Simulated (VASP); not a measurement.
# Zn18O17 (a cell with a defect) in VASP: a series of runs

The runs below take Zn18O17 (a cell with a defect) through single point, with PBEsol.

Program: VASP 6.6.1. These are calculated values, not measurements. Logs are shortened: lines on timing, memory, paths and dates and some standing lists are left out, and cuts for length are marked.

**1. The cell of the first run**

The cell holds a defect, 35 atoms: a = 7.648 Å, b = 7.648 Å, c = 7.648 Å, α = 78.63°, β = 78.63°, γ = 78.63°.

**2. Single point, PBEsol, collinear spin**

Contents of INCAR:

```
PREC = Accurate
ENCUT = 520
EDIFF = 1E-7
ISMEAR = 0
SIGMA = 0.02
LREAL = Auto
LASPH = True
NELM = 150
ALGO = Normal
ISIF = 2
LWAVE = False
LCHARG = False
ISPIN = 2
MAGMOM = 0.5 0 0 0 0 0 0 0 0 0 0.5 0 0.5 0 0 0 0.5 0 0 0 0 0 0 0 0 0 0 0 0 0 0 0 0 0 0
LORBIT = 11
GGA = PS
NBANDS = 186
LUSENCCL = False
```

Contents of KPOINTS:

```
Automatic mesh
0
Gamma
  2 2 2
  0.5 0.5 0.5
```

Contents of POSCAR:

```
Zn18O17
1.0
    0.0000000000      5.5954191282      5.2139362460
   -4.8457751099     -2.7977095641      5.2139362460
    4.8457751098     -2.7977095642      5.2139362460
Zn O
18 17
Direct
    0.2932660986      0.6263843455      0.6265374467
    0.6113164521      0.6108294184      0.2765390810
    0.2777661407      0.2763698786      0.9445220398
    0.2777626102      0.9442681372      0.2765014514
    0.6112333080      0.2764307767      0.6110169424
    0.9433729981      0.6108506523      0.9445026014
    0.9446985991      0.2777669247      0.2779240123
    0.6111325148      0.9441976137      0.9443696299
    0.9433231781      0.9443320019      0.6110153440
    0.2241552999      0.5571945046      0.2252323678
    0.5401874008      0.5720773016      0.8735640424
    0.2241451602      0.2249842580      0.5574189076
    0.2391506370      0.8731597397      0.8732998421
    0.5546769099      0.2220061216      0.2222341564
    0.8919967394      0.5572117997      0.5573734792
    0.8889480173      0.2220737621      0.8878978041
    0.5403505938      0.8732767222      0.5720894680
    0.8890676247      0.8877530611      0.2221432883
    0.7339944777      0.7384746800      0.4081878104
    0.4053964573      0.4079792419      0.0672281450
    0.4053366970      0.0670173616      0.4081793876
    0.7339312884      0.4080552955      0.7386246298
    0.0750259890      0.7384798012      0.0671771667
    0.0711642022      0.4042031172      0.4044117844
    0.7369328642      0.0700002060      0.0701644422
    0.0749347101      0.0670255215      0.7386570845
    0.3490577323      0.6820528640      0.3570521208
    0.6781277256      0.6798117642      0.0113159525
    0.3490045261      0.3568570833      0.6822699066
    0.3467400740      0.0111495433      0.0112958686
    0.6817302156      0.3481464492      0.3483446256
    0.0237840531      0.6820936405      0.6822493039
    0.0150914170      0.3481743124      0.0149638311
    0.6780724193      0.0111797541      0.6799766221
    0.0151096522      0.0148099430      0.3483425432
```

Potentials or basis: VASP PAW PBE potentials, release 64 (Zn, O).

The run is started by

```bash
$ cat potpaw_PBE.64/Zn/POTCAR potpaw_PBE.64/O/POTCAR > POTCAR
$ mpirun -np 1 vasp_std > vasp.out
```

OUTCAR:

```text
PREC = Accurate
   ENCUT = 520
   EDIFF = 1E-7
   ISMEAR = 0
   LREAL = Auto
   LASPH = True
   NELM = 150
   ISIF = 2
   ISPIN = 2
   LORBIT = 11
   GGA = PS

 ion  position               nearest neighbor table
   1  0.293  0.626  0.627-  32 2.00  27 2.00  29 2.00  13 2.84  11 2.85  17 2.85
   2  0.611  0.611  0.277-  31 1.97  27 1.98  28 1.98  19 1.99
   3  0.278  0.276  0.945-  33 1.97  29 1.98  30 1.98  20 1.99
   4  0.278  0.944  0.277-  35 1.97  27 1.98  30 1.98  21 1.99
   5  0.611  0.276  0.611-  31 1.97  29 1.98  34 1.98  22 1.99
   6  0.943  0.611  0.945-  33 1.97  32 1.98  28 1.98  23 1.99
   7  0.945  0.278  0.278-  33 1.97  35 1.97  31 1.97  24 1.98
   8  0.611  0.944  0.944-  25 1.97  30 1.97  28 1.97  34 1.97
   9  0.943  0.944  0.611-  35 1.97  32 1.98  34 1.98  26 1.99
  10  0.224  0.557  0.225-  24 1.97  20 1.99  23 1.99  27 1.99
  11  0.540  0.572  0.874-  20 2.00  22 2.00  28 2.01   1 2.85  13 2.92  17 2.92
  12  0.224  0.225  0.557-  24 1.97  21 1.99  26 1.99  29 1.99
  13  0.239  0.873  0.873-  23 2.00  26 2.00  30 2.01   1 2.84  11 2.92  17 2.92
  14  0.555  0.222  0.222-  25 1.98  31 1.98  20 1.99  21 1.99
  15  0.892  0.557  0.557-  24 1.97  19 1.99  22 1.99  32 1.99
  16  0.889  0.222  0.888-  25 1.98  33 1.98  22 1.99  26 1.99
  17  0.540  0.873  0.572-  19 2.00  21 2.00  34 2.01   1 2.85  13 2.92  11 2.92
[... 4 lines left out ...]
  22  0.734  0.408  0.739-  15 1.99  16 1.99   5 1.99  11 2.00
  23  0.075  0.738  0.067-  10 1.99  18 1.99   6 1.99  13 2.00
[... 10 lines left out ...]
  34  0.678  0.011  0.680-   8 1.97   5 1.98   9 1.98  17 2.01
  35  0.015  0.015  0.348-   4 1.97   9 1.97   7 1.97  18 1.98

  LATTYP: Found a trigonal (rhomboedric) cell.
 ALAT       =     7.6481269862
 COS(alpha) =     0.1971279763

  Lattice vectors:

 A1 = (   0.0000000000,   5.5954191282,   5.2139362460)
 A2 = (  -4.8457751099,  -2.7977095641,   5.2139362460)
 A3 = (   4.8457751098,  -2.7977095642,   5.2139362460)

Analysis of symmetry for initial positions (statically):
=====================================================================
 Subroutine PRICEL returns:
 Original cell was already a primitive cell.

 Routine SETGRP: Setting up the symmetry group for a
 trigonal (rhombohedral) supercell.

 Subroutine GETGRP returns: Found  1 space group operations
 (whereof  1 operations were pure point group operations)
 out of a pool of 12 trial point group operations.

The static configuration has the point symmetry C_1 .

Analysis of symmetry for dynamics (positions and initial velocities):
=====================================================================
 Subroutine PRICEL returns:
 Original cell was already a primitive cell.

 Routine SETGRP: Setting up the symmetry group for a
 trigonal (rhombohedral) supercell.

 Subroutine GETGRP returns: Found  1 space group operations
 (whereof  1 operations were pure point group operations)
 out of a pool of 12 trial point group operations.

The dynamic configuration has the point symmetry C_1 .

Analysis of structural, dynamic, and magnetic symmetry:
=====================================================================
 Subroutine PRICEL returns:
 Original cell was already a primitive cell.

 Routine SETGRP: Setting up the symmetry group for a
 trigonal (rhombohedral) supercell.

 Subroutine GETGRP returns: Found  1 space group operations
 (whereof  1 operations were pure point group operations)
 out of a pool of 12 trial point group operations.

The overall configuration has the point symmetry C_1 .

 Subroutine INISYM returns: Found  1 space group operations
 (whereof  1 operations are pure point group operations),
 and found     1 'primitive' translations

----------------------------------------------------------------------------------------

                                     Primitive cell

  volume of cell :     424.1142

  direct lattice vectors                    reciprocal lattice vectors
     0.000000000  5.595419128  5.213936246     0.000000000  0.119145081  0.063931225
    -4.845775110 -2.797709564  5.213936246    -0.103182667 -0.059572541  0.063931225
     4.845775110 -2.797709564  5.213936246     0.103182667 -0.059572541  0.063931225

[... 114 lines left out ...]
   dimension x,y,z NGXF=   120 NGYF=  120 NGZF=  120
   ions per type =              18  17
   NGX,Y,Z   is equivalent  to a cutoff of  13.04, 13.04, 13.04 a.u.
   NGXF,Y,Z  is equivalent  to a cutoff of  26.08, 26.08, 26.08 a.u.
 SYSTEM =  unknown system
   PREC   = accura    normal or accurate (medium, high low for compatibility)
   ISTART =      0    job   : 0-new  1-cont  2-samecut
   ICHARG =      2    charge: 1-file 2-atom 10-const
   ISPIN  =      2    spin polarized calculation?
   LNONCOLLINEAR =      F non collinear calculations
   LSORBIT =      F    spin-orbit coupling
   LASPH  =      T    aspherical Exc in radial PAW
   ENCUT  =  520.0 eV  38.22 Ry    6.18 a.u.  14.22 14.22 14.22*2*pi/ulx,y,z
   NELM   =    150;   NELMIN=  2; NELMDL= -5     # of ELM steps
   EDIFF  = 0.1E-06   stopping-criterion for ELM
   LREAL  =      T    real-space projection
   EDIFFG = 0.1E-05   stopping-criterion for IOM
   NSW    =      0    number of steps for IOM
   IBRION =     -1    ionic relax: 0-MD 1-quasi-New 2-CG
   NFREE  =      0    steps in history (QN), initial steepest desc. (CG)
   ISIF   =      2    stress and relaxation
   ISYM   =      2    0-nonsym 1-usesym 2-fastsym
   POTIM  = 0.5000    time-step for ionic-motion
   TEBEG  =    0.0;   TEEND  =   0.0 temperature during run
   PSTRESS=    0.0 pullay stress
   NELECT =     318.0000    total number of electrons
   NUPDOWN=      -1.0000    fix difference up-down
   EMIN   =  10.00;   EMAX   =-10.00  energy-range for DOS
   EFERMI =   0.00;   METHOD = LEGACY
   ISMEAR =     0;   SIGMA  =   0.02  broadening in eV -4-tet -1-fermi 0-gaus
   EFERMI_NEDOS =   21; number of points for ismear=-14 and -15
   IALGO  =     38    algorithm
   IMIX   =      4    mixing-type and parameters
     AMIX     =   0.40;   BMIX     =  1.00
     AMIX_MAG =   1.60;   BMIX_MAG =  1.00
  volume/ion in A,a.u.               =      12.12        81.77
  Fermi-wavevector in a.u.,A,eV,Ry     =   1.487269  2.810531 30.095675  2.211970
  Thomas-Fermi vector in A             =   2.600451
   LORBIT       =     11    0 simple, 1 ext, 2 COOP (PROOUT), +10 PAW based schemes
   GGA     = PS    functional components
   LHFCALC =     F    Hartree Fock is set to
   AEXX    =    0.0000 exact exchange contribution
   IVDW    =     0    specifies the selected vdW correction
   LEPSILON=     F    determine dielectric tensor
   LRPA    =     F    only Hartree local field effects (RPA)
 spin polarized calculation
 Gauss-broadening in eV      SIGMA  =   0.02
  energy-cutoff  :      520.00
  volume of cell :      424.11
 maximum number of plane-waves:     11393
 NGX is ok and might be reduce to    60

 number of electron     317.9999983 magnetization       0.0004050

 number of electron     317.9999983 magnetization      -0.0000017

 Free energy of the ion-electron system (eV)
  ---------------------------------------------------
  ext. energy  EPLUGINS =         0.00000000
  ---------------------------------------------------
  free energy    TOTEN  =      -165.76250474 eV

  energy without entropy =     -165.76250474  energy(sigma->0) =     -165.76250474

 E-fermi :   1.2144     XC(G=0): -11.1642

 val. band max:        1.0929918594   @ k =   0.2500  -0.2500   0.2500
 cond. band min:       3.1261995370   @ k =   0.2500   0.2500   0.2500
 fundamental gap:      2.0332076775
 Fermi energy:         1.2143938382

 spin component 1

 k-point     1 :       0.2500    0.2500    0.2500
  band No.  band energies     occupation
      1     -16.8681      1.00000
      2     -16.4868      1.00000
      3     -16.4854      1.00000
      4     -16.4850      1.00000
      5     -16.3715      1.00000
      6     -16.3338      1.00000
[... 685 lines left out ...]
    170       7.0168      0.00000
    171       7.0687      0.00000
 Fermi energy:         1.2143938382

 spin component 2

 k-point     1 :       0.2500    0.2500    0.2500
  band No.  band energies     occupation
      1     -16.8681      1.00000
      2     -16.4868      1.00000
      3     -16.4854      1.00000
      4     -16.4850      1.00000
      5     -16.3715      1.00000
      6     -16.3338      1.00000
[... 685 lines left out ...]
    170       7.0168      0.00000
    171       7.0687      0.00000
 [bands above 171 left out]

------------------------ aborting loop because EDIFF is reached ----------------------------------------

  FORCE on cell =-STRESS in cart. coord.  units (eV):
  Direction    XX          YY          ZZ          XY          YZ          ZX
  --------------------------------------------------------------------------------------
  -------------------------------------------------------------------------------------
  Total       -5.8759909     -5.8668242     -5.7741033     -0.0057547     -0.0026454     -0.0012096
  in kB      -22.1977445    -22.1631155    -21.8128436     -0.0217394     -0.0099934     -0.0045694
  external PRESSURE =     -22.0579012 kB  Pullay stress =       0.0000000 kB

 VOLUME and BASIS-vectors are now :
 -----------------------------------------------------------------------------
  energy-cutoff  :      520.00
  volume of cell :      424.11
      direct lattice vectors                 reciprocal lattice vectors
     0.000000000  5.595419128  5.213936246     0.000000000  0.119145081  0.063931225
    -4.845775110 -2.797709564  5.213936246    -0.103182667 -0.059572541  0.063931225
     4.845775110 -2.797709564  5.213936246     0.103182667 -0.059572541  0.063931225

 POSITION                                       TOTAL-FORCE (eV/Angst)
 -----------------------------------------------------------------------------------
      0.00074     -1.86436      8.06173         0.001755      0.001632      0.064174
     -1.61990      0.93797      7.81405        -0.001989      0.001851     -0.000022
      3.23772     -1.86148      7.81391         0.003062      0.001990     -0.000547
     -3.23585     -1.86116      7.81325        -0.004576      0.000980      0.002820
      1.62133      0.93729      7.81403         0.004395      0.003326     -0.000019
      1.61680      0.92714     13.02820         0.000962     -0.004749     -0.000173
[... 27 lines left out ...]
      3.24084      1.86044      7.13907        -0.001243      0.002611     -0.008962
      1.61622     -0.93145      1.97223         0.000377      0.000597     -0.001888
 -----------------------------------------------------------------------------------
    total drift:                                0.003645      0.006180      0.000313

  FREE ENERGIE OF THE ION-ELECTRON SYSTEM (eV)
  ---------------------------------------------------
  free  energy   TOTEN  =      -165.7625047424 eV

  energy  without entropy=     -165.7625047424  energy(sigma->0) =     -165.76250474

 total charge

# of ion       s       p       d       tot
------------------------------------------
    1        0.487   0.448   9.834  10.769
    2        0.462   0.491   9.901  10.854
    3        0.462   0.491   9.901  10.854
    4        0.462   0.491   9.901  10.854
    5        0.462   0.491   9.901  10.854
    6        0.462   0.491   9.901  10.854
[... 27 lines left out ...]
   34        1.546   3.428   0.000   4.974
   35        1.544   3.442   0.000   4.986
--------------------------------------------------
tot         34.672  66.955 177.950 279.577

 magnetization (x)

# of ion       s       p       d       tot
------------------------------------------
    1       -0.000  -0.000  -0.000  -0.000
    2        0.000  -0.000  -0.000  -0.000
    3        0.000   0.000  -0.000  -0.000
    4        0.000   0.000  -0.000  -0.000
    5        0.000  -0.000  -0.000  -0.000
    6        0.000   0.000  -0.000   0.000
[... 27 lines left out ...]
   34        0.000   0.000   0.000   0.000
   35        0.000   0.000   0.000   0.000
--------------------------------------------------
tot          0.000   0.000   0.000   0.000
```

It took 6.4 min on 1 × NVIDIA H100 80GB with 1 thread of AMD EPYC 7R13 (Zen 3), shared host; peak memory 1.7 GiB.

Results:

```yaml
Free_energy: -165.7625 eV
Pressure: -2.2 GPa
Largest_force: 0.064 eV/Å
Band_gap_on_the_k_mesh: 2.03 eV
Net_moment: 0.00 μB per cell
Valence_electrons_inside_the_program's_atomic_spheres: Zn 10.77, 10.85, 10.87, 10.88, 10.75, 10.84 (each value once); O 4.97, 4.98, 4.99 (each value once)
```

Forces in eV/Å, atoms in the order of the input:
```
Zn   0.002  0.002  0.064
Zn  -0.002  0.002  0.000
Zn   0.003  0.002 -0.001
Zn  -0.005  0.001  0.003
Zn   0.004  0.003  0.000
Zn   0.001 -0.005  0.000
Zn   0.001  0.000  0.002
Zn  -0.002 -0.001  0.009
Zn  -0.002 -0.006  0.001
Zn   0.001  0.000  0.007
Zn  -0.046 -0.022 -0.024
Zn  -0.002 -0.001  0.008
Zn  -0.002  0.048 -0.018
Zn   0.001 -0.007 -0.003
Zn   0.002  0.000  0.007
Zn  -0.005  0.004 -0.003
Zn   0.044 -0.033 -0.018
Zn   0.005  0.000 -0.003
O   -0.005  0.001  0.001
O   -0.003  0.004  0.004
O    0.003  0.008  0.003
O    0.002 -0.006  0.005
O   -0.005  0.001  0.002
O   -0.001 -0.001 -0.007
O    0.000 -0.001  0.004
O    0.008  0.002  0.003
O    0.002 -0.002 -0.007
O    0.002  0.001 -0.007
O   -0.003 -0.003 -0.005
O    0.001  0.000 -0.013
O   -0.001  0.001  0.000
O    0.000  0.003 -0.006
O    0.001  0.000  0.000
O   -0.001  0.003 -0.009
O    0.000  0.001 -0.002
```

Caveat: the PAW data sets were made with another functional, which shifts forces and pressure a little.

[end of part 1 of 2]
